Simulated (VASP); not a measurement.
# BP (Imm2) in VASP: single point with PBE

Aim: the single point of BP with PBE.

Program: VASP 6.6.1. These are calculated values, not measurements. Logs are shortened: lines on timing, memory, paths and dates and some standing lists are left out, and cuts for length are marked.

**1. The cell of the first run**

Symmetry: Imm2, No. 44, orthorhombic system. The conventional cell has a = 3.165 Å, b = 3.258 Å, c = 4.475 Å, α = 90.00°, β = 90.00°, γ = 90.00°. B (site symmetry mm2) has 4 P at 1.94 to 1.98 Å within 2.6 Å. Within 2.6 Å of P (site symmetry mm2) lie 4 B at 1.94 to 1.98 Å.

**2. Single point, PBE**

File INCAR:

```
PREC = Accurate ; ENCUT = 500
EDIFF = 1E-6 ; ISMEAR = 0
SIGMA = 0.02 ; LREAL = F
LASPH = T ; NELM = 120
ALGO = Normal ; ISIF = 2
LWAVE = F ; LCHARG = F
GGA = PE ; NBANDS = 16
GGA_COMPAT = F
```

File KPOINTS:

```
regular mesh
0
Gamma
  8 6 8
```

File POSCAR:

```
BP
1.0
    3.1645437499      0.0000000000      0.0000000000
    0.0000000000      4.4753406211      0.0000000000
    0.0000000000      0.0000000000      3.2578264287
B P
2 2
Direct
    0.0000000000      0.0000000000      0.0000000000
    0.5000000000      0.5000000000      0.5000121000
    0.5000000000      0.2500000000      0.0000000000
    0.0000000000      0.7500000000      0.5000121000
```

Potentials or basis: VASP PAW PBE potentials, release 64 (B, P).

Run with:

```bash
$ cat potpaw_PBE.64/B/POTCAR potpaw_PBE.64/P/POTCAR > POTCAR
$ mpirun -np 1 vasp_std > vasp.out
```

OUTCAR:

```text
PREC = Accurate
   ENCUT = 500
   EDIFF = 1E-6
   ISMEAR = 0
   LREAL = F
   LASPH = T
   NELM = 120
   ISIF = 2
   GGA = PE

 ion  position               nearest neighbor table
   1  0.000  0.000  0.000-   3 1.94   3 1.94   4 1.98   4 1.98
   2  0.500  0.500  0.500-   4 1.94   4 1.94   3 1.98   3 1.98
   3  0.500  0.250  0.000-   1 1.94   1 1.94   2 1.98   2 1.98
   4  0.000  0.750  0.500-   2 1.94   2 1.94   1 1.98   1 1.98

  LATTYP: Found a simple orthorhombic cell.
 ALAT       =     3.1645437499
 B/A-ratio  =     1.0294774496
 C/A-ratio  =     1.4142135407

  Lattice vectors:

 A1 = (  -3.1645437499,   0.0000000000,   0.0000000000)
 A2 = (   0.0000000000,   0.0000000000,   3.2578264287)
 A3 = (   0.0000000000,   4.4753406211,   0.0000000000)

Analysis of symmetry for initial positions (statically):
=====================================================================
 Subroutine PRICEL returns:
 Original cell was already a primitive cell.

 Routine SETGRP: Setting up the symmetry group for a
 simple orthorhombic supercell.

 Subroutine GETGRP returns: Found  4 space group operations
 (whereof  2 operations were pure point group operations)
 out of a pool of  8 trial point group operations.

The static configuration has the point symmetry C_1h.
 The point group associated with its full space group is C_2v.

Analysis of symmetry for dynamics (positions and initial velocities):
=====================================================================
 Subroutine PRICEL returns:
 Original cell was already a primitive cell.

 Routine SETGRP: Setting up the symmetry group for a
 simple orthorhombic supercell.

 Subroutine GETGRP returns: Found  4 space group operations
 (whereof  2 operations were pure point group operations)
 out of a pool of  8 trial point group operations.

The dynamic configuration has the point symmetry C_1h.
 The point group associated with its full space group is C_2v.

 Subroutine INISYM returns: Found  4 space group operations
 (whereof  2 operations are pure point group operations),
 and found     1 'primitive' translations

----------------------------------------------------------------------------------------

                                     Primitive cell

  volume of cell :      46.1387

  direct lattice vectors                    reciprocal lattice vectors
     3.164543750  0.000000000  0.000000000     0.316001319  0.000000000  0.000000000
     0.000000000  4.475340621  0.000000000     0.000000000  0.223446679  0.000000000
     0.000000000  0.000000000  3.257826429     0.000000000  0.000000000  0.306953124

  length of vectors
     3.164543750  4.475340621  3.257826429     0.316001319  0.223446679  0.306953124

  position of ions in fractional coordinates (direct lattice)
     0.000000000  0.000000000  0.000000000
     0.500000000  0.500000000  0.500012100
     0.500000000  0.250000000  0.000000000
     0.000000000  0.750000000  0.500012100

  ion indices of the primitive-cell ions
   primitive index   ion index
                 1           1
                 2           2
                 3           3
                 4           4

----------------------------------------------------------------------------------------

 KPOINTS: regular mesh

Automatic generation of k-mesh.
 Grid dimensions read from file:
 generate k-points for:    8    6    8

 Generating k-lattice:

  Cartesian coordinates                     Fractional coordinates (reciprocal lattice)
     0.039500165  0.000000000  0.000000000     0.125000000  0.000000000  0.000000000
     0.000000000  0.037241113  0.000000000     0.000000000  0.166666667  0.000000000
     0.000000000  0.000000000  0.038369141     0.000000000  0.000000000  0.125000000

  Length of vectors
     0.039500165  0.037241113  0.038369141

  Shift w.r.t. Gamma in fractional coordinates (k-lattice)
     0.000000000  0.000000000  0.000000000

 Subroutine IBZKPT returns following result:
 ===========================================

 Found    100 irreducible k-points:

 Following reciprocal coordinates:
            Coordinates               Weight
  0.000000  0.000000  0.000000      1.000000
  0.125000  0.000000  0.000000      2.000000
  0.250000  0.000000  0.000000      2.000000
  0.375000  0.000000  0.000000      2.000000
  0.500000  0.000000  0.000000      1.000000
  0.000000  0.166667  0.000000      2.000000
[... 16 lines left out ...]
  0.250000  0.000000  0.125000      4.000000
  0.375000  0.000000  0.125000      4.000000
 [... further k-points ...]
   k-points           NKPTS =    100   k-points in BZ     NKDIM =    100   number of bands    NBANDS=     16
   number of dos      NEDOS =    301   number of ions     NIONS =      4
   total plane-waves  NPLWV =  20736
   dimension x,y,z NGX =    24 NGY =   36 NGZ =   24
   dimension x,y,z NGXF=    48 NGYF=   72 NGZF=   48
   ions per type =               2   2
   NGX,Y,Z   is equivalent  to a cutoff of  12.61, 13.37, 12.25 a.u.
   NGXF,Y,Z  is equivalent  to a cutoff of  25.22, 26.75, 24.49 a.u.
 SYSTEM =  unknown system
   PREC   = accura    normal or accurate (medium, high low for compatibility)
   ISTART =      0    job   : 0-new  1-cont  2-samecut
   ICHARG =      2    charge: 1-file 2-atom 10-const
   ISPIN  =      1    spin polarized calculation?
   LNONCOLLINEAR =      F non collinear calculations
   LSORBIT =      F    spin-orbit coupling
   LASPH  =      T    aspherical Exc in radial PAW
   ENCUT  =  500.0 eV  36.75 Ry    6.06 a.u.   5.77  8.16  5.94*2*pi/ulx,y,z
   NELM   =    120;   NELMIN=  2; NELMDL= -5     # of ELM steps
   EDIFF  = 0.1E-05   stopping-criterion for ELM
   LREAL  =      F    real-space projection
   EDIFFG = 0.1E-04   stopping-criterion for IOM
   NSW    =      0    number of steps for IOM
   IBRION =     -1    ionic relax: 0-MD 1-quasi-New 2-CG
   NFREE  =      0    steps in history (QN), initial steepest desc. (CG)
   ISIF   =      2    stress and relaxation
   ISYM   =      2    0-nonsym 1-usesym 2-fastsym
   POTIM  = 0.5000    time-step for ionic-motion
   TEBEG  =    0.0;   TEEND  =   0.0 temperature during run
   PSTRESS=    0.0 pullay stress
   NELECT =      16.0000    total number of electrons
   NUPDOWN=      -1.0000    fix difference up-down
   EMIN   =  10.00;   EMAX   =-10.00  energy-range for DOS
   EFERMI =   0.00;   METHOD = LEGACY
   ISMEAR =     0;   SIGMA  =   0.02  broadening in eV -4-tet -1-fermi 0-gaus
   EFERMI_NEDOS =   21; number of points for ismear=-14 and -15
   IALGO  =     38    algorithm
   IMIX   =      4    mixing-type and parameters
     AMIX     =   0.40;   BMIX     =  1.00
     AMIX_MAG =   1.60;   BMIX_MAG =  1.00
  volume/ion in A,a.u.               =      11.53        77.84
  Fermi-wavevector in a.u.,A,eV,Ry     =   1.150164  2.173495 17.998838  1.322877
  Thomas-Fermi vector in A             =   2.286829
   LORBIT       =      0    0 simple, 1 ext, 2 COOP (PROOUT), +10 PAW based schemes
   GGA     = PE    functional components
   LHFCALC =     F    Hartree Fock is set to
   AEXX    =    0.0000 exact exchange contribution
   IVDW    =     0    specifies the selected vdW correction
   LEPSILON=     F    determine dielectric tensor
   LRPA    =     F    only Hartree local field effects (RPA)
 non-spin polarized calculation
 Gauss-broadening in eV      SIGMA  =   0.02
  energy-cutoff  :      500.00
  volume of cell :       46.14
 maximum number of plane-waves:      1200
 NGX is ok and might be reduce to    24
   NGX = 11   NGY = 17   NGZ = 11

 number of electron      15.9999998 magnetization

 Free energy of the ion-electron system (eV)
  ---------------------------------------------------
  ext. energy  EPLUGINS =         0.00000000
  ---------------------------------------------------
  free energy    TOTEN  =       -25.82105565 eV

  energy without entropy =      -25.82105565  energy(sigma->0) =      -25.82105565

 E-fermi :   7.8285     XC(G=0): -10.9619

 val. band max:        7.6676343862   @ k =   0.0000   0.0000   0.0000
 cond. band min:       8.6150401367   @ k =   0.0000   0.1667   0.0000
 fundamental gap:      0.9474057505
 Fermi energy:         7.8284511052

 k-point     1 :       0.0000    0.0000    0.0000
  band No.  band energies     occupation
      1      -7.9925      2.00000
      2      -2.9867      2.00000
      3      -0.9710      2.00000
      4       3.1144      2.00000
      5       3.5377      2.00000
      6       7.5074      2.00000
[... 8 lines left out ...]
     15      19.1975      0.00000
     16      19.6614      0.00000

 k-point     2 :       0.1250    0.0000    0.0000
  band No.  band energies     occupation
      1      -7.7978      2.00000
      2      -2.9063      2.00000
      3      -0.8595      2.00000
      4       2.5378      2.00000
      5       3.2797      2.00000
      6       6.4631      2.00000
[... 8 lines left out ...]
     15      18.3939      0.00000
     16      19.1109      0.00000

 k-point     3 :       0.2500    0.0000    0.0000
  band No.  band energies     occupation
      1      -7.2198      2.00000
      2      -2.9172      2.00000
      3      -0.6037      2.00000
      4       1.3183      2.00000
      5       3.7619      2.00000
      6       4.5298      2.00000
[... 8 lines left out ...]
     15      17.1128      0.00000
     16      17.3598      0.00000

 k-point     4 :       0.3750    0.0000    0.0000
  band No.  band energies     occupation
      1      -6.2816      2.00000
      2      -3.7209      2.00000
      3      -0.0756      2.00000
      4       1.4205      2.00000
      5       2.6503      2.00000
      6       3.8235      2.00000
[... 8 lines left out ...]
     15      16.4158      0.00000
     16      16.7415      0.00000
[... 324 lines left out ...]
 k-point    22 :       0.1250    0.0000    0.1250
  band No.  band energies     occupation
      1      -7.6169      2.00000
      2      -2.8743      2.00000
      3      -0.7555      2.00000
      4       2.4295      2.00000
      5       2.6980      2.00000
      6       6.3464      2.00000
[... 8 lines left out ...]
     15      17.8985      0.00000
     16      17.9321      0.00000

 k-point    23 :       0.2500    0.0000    0.1250
  band No.  band energies     occupation
      1      -7.0402      2.00000
      2      -2.8332      2.00000
      3      -0.5567      2.00000
      4       1.4749      2.00000
      5       2.9353      2.00000
      6       4.4681      2.00000
[... 8 lines left out ...]
     15      16.1950      0.00000
     16      16.8460      0.00000

 k-point    24 :       0.3750    0.0000    0.1250
  band No.  band energies     occupation
      1      -6.1048      2.00000
      2      -3.5714      2.00000
      3      -0.0998      2.00000
      4       1.5722      2.00000
      5       2.5946      2.00000
      6       3.7085      2.00000
[... 8 lines left out ...]
     15      15.2011      0.00000
     16      17.7883      0.00000

 [... further k-points ...]

------------------------ aborting loop because EDIFF is reached ----------------------------------------

  FORCE on cell =-STRESS in cart. coord.  units (eV):
  Direction    XX          YY          ZZ          XY          YZ          ZX
  --------------------------------------------------------------------------------------
  -------------------------------------------------------------------------------------
  Total        2.3355597      1.6283163     -1.1970404      0.0000000      0.0000000      0.0000000
  in kB       81.1029042     56.5436967    -41.5675319      0.0000000      0.0000000      0.0000000
  external PRESSURE =      32.0263563 kB  Pullay stress =       0.0000000 kB

 VOLUME and BASIS-vectors are now :
 -----------------------------------------------------------------------------
  energy-cutoff  :      500.00
  volume of cell :       46.14
      direct lattice vectors                 reciprocal lattice vectors
     3.164543750  0.000000000  0.000000000     0.316001319  0.000000000  0.000000000
     0.000000000  4.475340621  0.000000000     0.000000000  0.223446679  0.000000000
     0.000000000  0.000000000  3.257826429     0.000000000  0.000000000  0.306953124

 POSITION                                       TOTAL-FORCE (eV/Angst)
 -----------------------------------------------------------------------------------
      0.00000      0.00000      0.00000         0.000000     -0.231243      0.000516
      1.58227      2.23767      1.62895         0.000000     -0.231243     -0.000516
      1.58227      1.11884      0.00000         0.000000      0.231243      0.000571
      0.00000      3.35651      1.62895         0.000000      0.231243     -0.000571
 -----------------------------------------------------------------------------------
    total drift:                               -0.000000      0.000042      0.000000

  FREE ENERGIE OF THE ION-ELECTRON SYSTEM (eV)
  ---------------------------------------------------
  free  energy   TOTEN  =       -25.8210556472 eV

  energy  without entropy=      -25.8210556472  energy(sigma->0) =      -25.82105565
```

Wall time 61 s (1 thread of Intel Xeon 8481C, shared host); peak memory 0.19 GiB.

Results:

```yaml
Free_energy: -25.8211 eV
Pressure: 3.2 GPa
Largest_force: 0.231 eV/Å
Band_gap_on_the_k_mesh: 0.95 eV
```

Forces in eV/Å, atoms in the order of the input:
```
B    0.000 -0.231  0.001
B    0.000 -0.231 -0.001
P    0.000  0.231  0.001
P    0.000  0.231 -0.001
```

Stress tensor (GPa, compression positive):
```
 8.11  0.00  0.00
 0.00  5.65  0.00
 0.00  0.00 -4.16
```

Caveat: the stress differs along the axes, from -4 to 8 GPa.
